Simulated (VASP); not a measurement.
# CsBr (Pm-3m) in VASP: a series of runs

CsBr is run at these levels: PBEsol; tasks: single point.

All numbers are computed with VASP 6.6.1; they aren't measurements. Logs are shortened: lines on timing, memory, paths and dates and some standing lists are left out, and cuts for length are marked.

### 1 The cell of the first run

Symmetry: Pm-3m, No. 221, cubic system. Conventional cell: a = 4.326 Å, b = 4.326 Å, c = 4.326 Å, α = 90.00°, β = 90.00°, γ = 90.00°. Within 4.9 Å of Cs (site symmetry m-3m) lie 8 Br at 3.75 Å and 6 Cs at 4.33 Å. Br (site symmetry m-3m) has 8 Cs at 3.75 Å and 6 Br at 4.33 Å within 4.9 Å.

### 2 Single point, PBEsol

Contents of INCAR:

```
SYSTEM = CsBr
PREC = Accurate ; ENCUT = 500
EDIFF = 1E-6 ; ISMEAR = -1
SIGMA = 0.05 ; LREAL = .FALSE.
LASPH = .TRUE. ; NELM = 120
ALGO = Normal ; ISIF = 2
LWAVE = .FALSE. ; LCHARG = .FALSE.
GGA = PS ; NBANDS = 15
GGA_COMPAT = .FALSE.
```

Contents of KPOINTS:

```
regular mesh
0
G
  6 6 6
  0 0 0
```

Contents of POSCAR:

```
CsBr
1.0
    4.3256222200      0.0000000000      0.0000000000
    0.0000000000      4.3256222200      0.0000000000
    0.0000000000      0.0000000000      4.3256222200
Cs Br
1 1
Direct
    0.0000000000      0.0000000000      0.0000000000
    0.5000000000      0.5000000000      0.5000000000
```

Potentials or basis: VASP PAW PBE potentials, release 64 (Cs_sv, Br).

The run is started by

```console
$ cat potpaw_PBE.64/Cs_sv/POTCAR potpaw_PBE.64/Br/POTCAR > POTCAR
$ mpirun -np 1 vasp_std > vasp.out
```

OUTCAR:

```text
SYSTEM = CsBr
   PREC = Accurate
   ENCUT = 500
   EDIFF = 1E-6
   ISMEAR = -1
   LREAL = .FALSE.
   LASPH = .TRUE.
   NELM = 120
   ISIF = 2
   GGA = PS

 ion  position               nearest neighbor table
   1  0.000  0.000  0.000-
   2  0.500  0.500  0.500-

  LATTYP: Found a simple cubic cell.
 ALAT       =     4.3256222200

  Lattice vectors:

 A1 = (   4.3256222200,   0.0000000000,   0.0000000000)
 A2 = (   0.0000000000,   4.3256222200,   0.0000000000)
 A3 = (   0.0000000000,   0.0000000000,   4.3256222200)

Analysis of symmetry for initial positions (statically):
=====================================================================
 Subroutine PRICEL returns:
 Original cell was already a primitive cell.

 Routine SETGRP: Setting up the symmetry group for a
 simple cubic supercell.

 Subroutine GETGRP returns: Found 48 space group operations
 (whereof 48 operations were pure point group operations)
 out of a pool of 48 trial point group operations.

The static configuration has the point symmetry O_h .

Analysis of symmetry for dynamics (positions and initial velocities):
=====================================================================
 Subroutine PRICEL returns:
 Original cell was already a primitive cell.

 Routine SETGRP: Setting up the symmetry group for a
 simple cubic supercell.

 Subroutine GETGRP returns: Found 48 space group operations
 (whereof 48 operations were pure point group operations)
 out of a pool of 48 trial point group operations.

The dynamic configuration has the point symmetry O_h .

 Subroutine INISYM returns: Found 48 space group operations
 (whereof 48 operations are pure point group operations),
 and found     1 'primitive' translations

----------------------------------------------------------------------------------------

                                     Primitive cell

  volume of cell :      80.9368

  direct lattice vectors                    reciprocal lattice vectors
     4.325622220  0.000000000  0.000000000     0.231180614  0.000000000  0.000000000
     0.000000000  4.325622220  0.000000000     0.000000000  0.231180614  0.000000000
     0.000000000  0.000000000  4.325622220     0.000000000  0.000000000  0.231180614

  length of vectors
     4.325622220  4.325622220  4.325622220     0.231180614  0.231180614  0.231180614

[... 81 lines left out ...]
   ISIF   =      2    stress and relaxation
   ISYM   =      2    0-nonsym 1-usesym 2-fastsym
   POTIM  = 0.5000    time-step for ionic-motion
   TEBEG  =    0.0;   TEEND  =   0.0 temperature during run
   PSTRESS=    0.0 pullay stress
   NELECT =      16.0000    total number of electrons
   NUPDOWN=      -1.0000    fix difference up-down
   EMIN   =  10.00;   EMAX   =-10.00  energy-range for DOS
   EFERMI =   0.00;   METHOD = LEGACY
   ISMEAR =    -1;   SIGMA  =   0.05  broadening in eV -4-tet -1-fermi 0-gaus
   EFERMI_NEDOS =   21; number of points for ismear=-14 and -15
   IALGO  =     38    algorithm
   IMIX   =      4    mixing-type and parameters
     AMIX     =   0.40;   BMIX     =  1.00
     AMIX_MAG =   1.60;   BMIX_MAG =  1.00
  volume/ion in A,a.u.               =      40.47       273.09
  Fermi-wavevector in a.u.,A,eV,Ry     =   0.953673  1.802181 12.374397  0.909493
  Thomas-Fermi vector in A             =   2.082350
   LORBIT       =      0    0 simple, 1 ext, 2 COOP (PROOUT), +10 PAW based schemes
   GGA     = PS    functional components
   LHFCALC =     F    Hartree Fock is set to
   AEXX    =    0.0000 exact exchange contribution
   IVDW    =     0    specifies the selected vdW correction
   LEPSILON=     F    determine dielectric tensor
   LRPA    =     F    only Hartree local field effects (RPA)
 non-spin polarized calculation
  energy-cutoff  :      500.00
  volume of cell :       80.94
 maximum number of plane-waves:      2103
 NGX is ok and might be reduce to    32
   NGX = 15   NGY = 15   NGZ = 15

 number of electron      16.0000002 magnetization

 Free energy of the ion-electron system (eV)
  ---------------------------------------------------
  ext. energy  EPLUGINS =         0.00000000
  ---------------------------------------------------
  free energy    TOTEN  =        -6.33701507 eV

  energy without entropy =       -6.33701507  energy(sigma->0) =       -6.33701507

 E-fermi :   0.6432     XC(G=0):  -8.1522

 val. band max:       -0.5416163711   @ k =   0.5000   0.5000   0.0000
 cond. band min:       3.6804545203   @ k =   0.0000   0.0000   0.0000
 fundamental gap:      4.2220708914
 Fermi energy:         0.6432327812

 k-point     1 :       0.0000    0.0000    0.0000
  band No.  band energies     occupation
      1     -20.3365      2.00000
      2     -12.8950      2.00000
      3      -6.9226      2.00000
      4      -6.9226      2.00000
      5      -6.9226      2.00000
      6      -0.5514      2.00000
      7      -0.5514      2.00000
      8      -0.5514      2.00000
      9       3.6805      0.00000
     10       4.2869      0.00000
     11       4.2869      0.00000
     12       8.4727      0.00000
     13       8.4727      0.00000
     14       8.4727      0.00000
[... 329 lines left out ...]
      2     -12.7243      2.00000
      3      -7.3092      2.00000
      4      -7.3092      2.00000
      5      -7.3092      2.00000
      6      -1.6923      2.00000
      7      -1.6923      2.00000
      8      -1.6923      2.00000
      9       7.5909      0.00000
     10       7.5909      0.00000
     11       7.5909      0.00000
     12       8.3570      0.00000
     13       8.3570      0.00000
     14       8.3570      0.00000
     15      10.6817      0.00000

------------------------ aborting loop because EDIFF is reached ----------------------------------------

  FORCE on cell =-STRESS in cart. coord.  units (eV):
  Direction    XX          YY          ZZ          XY          YZ          ZX
  --------------------------------------------------------------------------------------
  -------------------------------------------------------------------------------------
  Total       -0.3755852     -0.3755852     -0.3755852      0.0000000      0.0000000     -0.0000000
  in kB       -7.4348687     -7.4348687     -7.4348687      0.0000000      0.0000000     -0.0000000
  external PRESSURE =      -7.4348687 kB  Pullay stress =       0.0000000 kB

 VOLUME and BASIS-vectors are now :
 -----------------------------------------------------------------------------
  energy-cutoff  :      500.00
  volume of cell :       80.94
      direct lattice vectors                 reciprocal lattice vectors
     4.325622220  0.000000000  0.000000000     0.231180614  0.000000000  0.000000000
     0.000000000  4.325622220  0.000000000     0.000000000  0.231180614  0.000000000
     0.000000000  0.000000000  4.325622220     0.000000000  0.000000000  0.231180614

 POSITION                                       TOTAL-FORCE (eV/Angst)
 -----------------------------------------------------------------------------------
      0.00000      0.00000      0.00000         0.000000      0.000000      0.000000
      2.16281      2.16281      2.16281         0.000000      0.000000      0.000000
 -----------------------------------------------------------------------------------
    total drift:                                0.000000      0.000000     -0.000000

  FREE ENERGIE OF THE ION-ELECTRON SYSTEM (eV)
  ---------------------------------------------------
  free  energy   TOTEN  =        -6.3370150729 eV

  energy  without entropy=       -6.3370150728  energy(sigma->0) =       -6.33701507
```

OSZICAR:

```text
N       E                     dE             d eps       ncg     rms          rms(c)
DAV:   1     0.865351061623E+02    0.86535E+02   -0.63999E+03   600   0.883E+02
DAV:   2     0.302945095333E+00   -0.86232E+02   -0.79603E+02   898   0.146E+02
DAV:   3    -0.653247146381E+01   -0.68354E+01   -0.68124E+01   775   0.461E+01
DAV:   4    -0.658965147813E+01   -0.57180E-01   -0.57176E-01   705   0.508E+00
DAV:   5    -0.658996736191E+01   -0.31588E-03   -0.31588E-03   803   0.386E-01    0.168E+00
DAV:   6    -0.637258948192E+01    0.21738E+00   -0.19443E-01   740   0.234E+00    0.910E-01
DAV:   7    -0.633584346708E+01    0.36746E-01   -0.10462E-01   747   0.165E+00    0.539E-01
DAV:   8    -0.633714921827E+01   -0.13058E-02   -0.12296E-02   684   0.629E-01    0.113E-01
DAV:   9    -0.633697670554E+01    0.17251E-03   -0.15902E-03   775   0.203E-01    0.569E-02
DAV:  10    -0.633701196343E+01   -0.35258E-04   -0.17347E-04   719   0.862E-02    0.136E-02
DAV:  11    -0.633701593192E+01   -0.39685E-05   -0.26654E-05   684   0.279E-02    0.876E-03
DAV:  12    -0.633701507285E+01    0.85906E-06   -0.54183E-06   719   0.126E-02
   1 F= -.63370151E+01 E0= -.63370151E+01  d E =-.138637E-10
```

Run time: 6.8 s. Hardware: 1 thread of Intel Xeon 6975P-C (Granite Rapids), shared host; peak memory 0.18 GiB.

What came out:

```
Free energy            : -6.3370 eV
Pressure               : -0.7 GPa
Band gap on the k mesh : 4.22 eV (least direct gap 4.23 eV)
```

Caveat: the PAW data sets were made with another functional, which shifts forces and pressure a little; spin-orbit coupling is left out, which moves the levels of the heavy elements.

### 3 Single point, PBEsol (41.28 Å³/atom)

This run uses another cell than the first one, of 41.28 Å³/atom.

Contents of INCAR:

```
ALGO = Normal
EDIFF = 1E-6
ENCUT = 500
GGA = PS
GGA_COMPAT = False
ISIF = 2
ISMEAR = -1
LASPH = True
LCHARG = False
LREAL = False
LWAVE = False
NBANDS = 15
NELM = 120
PREC = Accurate
SIGMA = 0.05
```

Contents of KPOINTS:

```
k-points
0
Gamma
  6 6 6
```

Contents of POSCAR:

```
CsBr
1.0
    4.3542695596      0.0000000000      0.0000000000
    0.0000000000      4.3542695596      0.0000000000
    0.0000000000      0.0000000000      4.3542695596
Cs Br
1 1
Direct
    0.0000000000      0.0000000000      0.0000000000
    0.5000000000      0.5000000000      0.5000000000
```

Potentials or basis: VASP PAW PBE potentials, release 64 (Cs_sv, Br).

The run is started by

```console
$ cat potpaw_PBE.64/Cs_sv/POTCAR potpaw_PBE.64/Br/POTCAR > POTCAR
$ mpirun -np 1 vasp_std > vasp.out
```

Wall time 7 s (1 thread of Intel Xeon 6975P-C (Granite Rapids), shared host); peak memory 0.18 GiB.

The run converged. Its results:

```yaml
Free_energy: -6.3285 eV
Pressure: -1.0 GPa
Band_gap_on_the_k_mesh: 4.15 eV (least direct gap 4.17 eV)
```

Levels at points of the mesh, in eV from the valence-band top:
| k point | band 6 | band 7 | band 8 | band 9 | band 10 | band 11 |
| --- | --- | --- | --- | --- | --- | --- |
| (0.00, 0.00, 0.00) | -0.02 | -0.02 | -0.02 | 4.15 | 4.85 | 4.85 |
| (0.50, 0.00, 0.00) | -1.28 | -0.20 | -0.20 | 5.82 | 6.97 | 7.33 |
| (0.50, 0.50, 0.00) | -0.58 | -0.58 | 0.00 | 5.11 | 5.34 | 7.11 |
| (0.50, 0.50, 0.50) | -1.11 | -1.11 | -1.11 | 8.04 | 8.04 | 8.04 |

Caveat: the PAW data sets were made with another functional, which shifts forces and pressure a little; spin-orbit coupling is left out, which moves the levels of the heavy elements. A k mesh can miss the band edges.

### 4 Single point, PBEsol (42.09 Å³/atom)

This run uses another cell than the first one, of 42.09 Å³/atom.

Contents of INCAR:

```
ALGO = Normal
EDIFF = 1E-6
ENCUT = 500
GGA = PS
GGA_COMPAT = F
ISIF = 2
ISMEAR = -1
LASPH = T
LCHARG = F
LREAL = F
LWAVE = F
NBANDS = 15
NELM = 120
PREC = Accurate
SIGMA = 0.05
```

KPOINTS is that of step 3.

Contents of POSCAR:

```
CsBr
1.0
    4.3825448296      0.0000000000      0.0000000000
    0.0000000000      4.3825448296      0.0000000000
    0.0000000000      0.0000000000      4.3825448296
Cs Br
1 1
Direct
    0.0000000000      0.0000000000      0.0000000000
    0.5000000000      0.5000000000      0.5000000000
```

Potentials or basis: VASP PAW PBE potentials, release 64 (Cs_sv, Br).

The run is started by

```console
$ cat potpaw_PBE.64/Cs_sv/POTCAR potpaw_PBE.64/Br/POTCAR > POTCAR
$ mpirun -np 1 vasp_std > vasp.out
```

OUTCAR:

```text
EDIFF = 1E-6
   ENCUT = 500
   GGA = PS
   ISIF = 2
   ISMEAR = -1
   LASPH = T
   LREAL = F
   NELM = 120
   PREC = Accurate

 ion  position               nearest neighbor table
   1  0.000  0.000  0.000-
   2  0.500  0.500  0.500-

  LATTYP: Found a simple cubic cell.
 ALAT       =     4.3825448296

  Lattice vectors:

 A1 = (   4.3825448296,   0.0000000000,   0.0000000000)
 A2 = (   0.0000000000,   4.3825448296,   0.0000000000)
 A3 = (   0.0000000000,   0.0000000000,   4.3825448296)

Analysis of symmetry for initial positions (statically):
=====================================================================
 Subroutine PRICEL returns:
 Original cell was already a primitive cell.

 Routine SETGRP: Setting up the symmetry group for a
 simple cubic supercell.

 Subroutine GETGRP returns: Found 48 space group operations
 (whereof 48 operations were pure point group operations)
 out of a pool of 48 trial point group operations.

[... 164 lines left out ...]
 k-point     1 :       0.0000    0.0000    0.0000
  band No.  band energies     occupation
      1     -20.5786      2.00000
      2     -13.0298      2.00000
      3      -7.1791      2.00000
      4      -7.1791      2.00000
      5      -7.1791      2.00000
      6      -0.7391      2.00000
      7      -0.7391      2.00000
      8      -0.7391      2.00000
      9       3.3659      0.00000
     10       4.1452      0.00000
     11       4.1452      0.00000
     12       8.1670      0.00000
     13       8.1670      0.00000
     14       8.1670      0.00000
[... 329 lines left out ...]
      2     -12.8757      2.00000
      3      -7.5289      2.00000
      4      -7.5289      2.00000
      5      -7.5289      2.00000
      6      -1.7847      2.00000
      7      -1.7847      2.00000
      8      -1.7847      2.00000
      9       7.2323      0.00000
     10       7.2323      0.00000
     11       7.2323      0.00000
     12       7.9902      0.00000
     13       7.9902      0.00000
     14       7.9902      0.00000
     15      10.2473      0.00000

------------------------ aborting loop because EDIFF is reached ----------------------------------------

  FORCE on cell =-STRESS in cart. coord.  units (eV):
  Direction    XX          YY          ZZ          XY          YZ          ZX
  --------------------------------------------------------------------------------------
  -------------------------------------------------------------------------------------
  Total       -0.6067107     -0.6067107     -0.6067107      0.0000000      0.0000000      0.0000000
  in kB      -11.5481686    -11.5481686    -11.5481686      0.0000000      0.0000000      0.0000000
  external PRESSURE =     -11.5481686 kB  Pullay stress =       0.0000000 kB

 VOLUME and BASIS-vectors are now :
 -----------------------------------------------------------------------------
  energy-cutoff  :      500.00
  volume of cell :       84.17
      direct lattice vectors                 reciprocal lattice vectors
     4.382544830  0.000000000  0.000000000     0.228177928  0.000000000  0.000000000
     0.000000000  4.382544830  0.000000000     0.000000000  0.228177928  0.000000000
     0.000000000  0.000000000  4.382544830     0.000000000  0.000000000  0.228177928

 POSITION                                       TOTAL-FORCE (eV/Angst)
 -----------------------------------------------------------------------------------
      0.00000      0.00000      0.00000         0.000000      0.000000      0.000000
      2.19127      2.19127      2.19127         0.000000      0.000000      0.000000
 -----------------------------------------------------------------------------------
    total drift:                                0.000000      0.000000     -0.000000

  FREE ENERGIE OF THE ION-ELECTRON SYSTEM (eV)
  ---------------------------------------------------
  free  energy   TOTEN  =        -6.3178736802 eV

  energy  without entropy=       -6.3178736802  energy(sigma->0) =       -6.31787368
```

stdout:

```text
POSCAR found type information on POSCAR CsBr
 POSCAR found :  2 types and       2 ions
 scaLAPACK will be used
 -----------------------------------------------------------------------------
|                                                                             |
|                                                                             |
|     You enforced a specific xc type in the INCAR file but a different       |
|     I HOPE YOU KNOW WHAT YOU ARE DOING!                                     |
|                                                                             |
 -----------------------------------------------------------------------------

 LDA part: xc-table for (Slater+PW92), standard interpolation
 POSCAR, INCAR and KPOINTS ok, starting setup
 FFT: planning ... GRIDC
 FFT: planning ... GRID_SOFT
 FFT: planning ... GRID
 WAVECAR not read
 entering main loop
```

Run time: 7.4 s. Hardware: 1 thread of Intel Xeon 6975P-C (Granite Rapids), shared host; peak memory 0.18 GiB.

Results:

* Free energy: -6.3179 eV
* Pressure: -1.2 GPa
* Band gap on the k mesh: 4.08 eV (least direct gap 4.11 eV)

Caveat: the PAW data sets were made with another functional, which shifts forces and pressure a little; spin-orbit coupling is left out, which moves the levels of the heavy elements. A k mesh can miss the band edges.

### 5 Overview

```csv
cell,gap on the mesh (eV),pressure (GPa)
"a = 4.326 Å, 2 atoms",4.22,-0.7
"a = 4.354 Å, 2 atoms",4.15,-1.0
"a = 4.383 Å, 2 atoms",4.08,-1.2
```

Alike in all rows: task single point; level PBEsol; potentials or basis VASP PAW PBE potentials, release 64 (Cs_sv, Br); no spin polarisation; k mesh 6 × 6 × 6; cutoff (eV) 500; smearing fermi-dirac 0.05 eV.

Caveats: the PAW data sets were made with another functional, which shifts forces and pressure a little; spin-orbit coupling is left out, which moves the levels of the heavy elements.

Total energies depend on the potentials used, so only differences within one code and one set of settings carry meaning.
